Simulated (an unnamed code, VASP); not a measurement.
Ga3BAs4 in VASP and in the unnamed code

```
Ga B As
1.0
     0.00000    2.71045   -2.71045
    -2.73656   -5.42346   -2.71301
    -5.47491    2.71275    2.71275
Ga B As
3 1 4
Direct
  0.75381 0.50761 0.26363
  0.00056 0.00111 0.99900
  0.24635 0.49270 0.73721
  0.50086 0.00172 0.50421
  0.94804 0.89609 0.34553
  0.19392 0.38785 0.06416
  0.44048 0.88097 0.77978
  0.66598 0.33195 0.55647
```

Alike in both runs: functional PBEsol; k mesh 6 × 6 × 4; occupations gaussian, width 0.1 eV; no spin polarisation.

The unnamed code relaxed the structure, and its values are those at the end. VASP's run is a single point on that final structure, the one shown.

|  | VASP | unnamed code |
| --- | --- | --- |
| version | VASP 6.6.1 | unnamed code |
| potentials or method | VASP PAW PBE potentials, release 64 (Ga_d, B, As) | scalar-relativistic, plane waves, PAW |
| plane-wave cutoff (eV) | 500 | 420 |
| valence electrons in the cell | 62 | 102 |

The unnamed code gave:

| Quantity | Value |
| --- | --- |
| gap on the k mesh at the Fermi level (eV) | 0.35 |
| least direct gap on the mesh (eV) | 0.35 |
| pressure (GPa) | 0.0 |
| rms of the force components (eV/Å) | 0.003 |

**Question.** Estimate VASP's values.

**Answer.** gap on the k mesh at the Fermi level (eV): 0.35; least direct gap on the mesh (eV): 0.35; pressure (GPa): 0.2; rms of the force components (eV/Å): 0.013.

VASP's potentials were made for PBE, not for PBEsol. The functional is the same, so the differences come from potentials, cutoffs and numerics. VASP's potentials hold 62 valence electrons a cell and the unnamed code's 102, so a difference there can come from the potentials and not from the codes.

Time and hardware:

|  | VASP | unnamed code |
| --- | --- | --- |
| wall time | not given | 90 s |
| run on | 1 core | 4 threads |
| processor | virtual AMD Turin | AMD EPYC 7R43 (Zen 3) |
| launch command | `mpirun -np 1 vasp_std > vasp.out` | `dft run input.yaml --threads 4 --pin off --max-ram 10240MiB --backend cpu --events-out ev --progress --plain --runs-dir out` |

Each run was timed once on a host shared with other jobs, which can slow it. The unnamed code's time covers its whole relaxation, of 6 steps. The unnamed code was a development build.
